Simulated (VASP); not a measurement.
**Y: single point with PBE**

Y:

```xyz
1
Lattice="3.3193 0.0000 0.0000 0.0000 3.3193 0.0000 0.0000 0.0000 3.3193" Properties=species:S:1:pos:R:3 pbc="T T T"
Y     0.0000    0.0000    0.0000
```

This isn't the form of Y at room conditions, which is hcp.

```
Program             : VASP 6.6.1
Task                : single point
Functional          : PBE
Potentials or basis : VASP PAW PBE potentials, release 64 (Y_sv)
Cutoff              : 520 eV
k mesh              : 11 × 11 × 11
Occupations         : fermi-dirac, width 0.08 eV
Spin                : no spin polarisation
```

* Pressure: -1.2 GPa
* Band gap on the k mesh: zero (an odd number of electrons rules out a gap without spin polarisation)

Levels at points of the mesh, in eV from the Fermi level:
| k point | band 3 | band 4 | band 5 | band 6 | band 7 | band 8 | band 9 | band 10 |
| --- | --- | --- | --- | --- | --- | --- | --- | --- |
| (0.00, 0.00, 0.00) | -22.79 | -22.79 | -4.39 | -0.55 | -0.55 | 4.92 | 4.92 | 4.92 |

It took 54 s on 1 thread of Intel Xeon 8259CL, with other jobs on the host, peak memory 0.18 GiB.
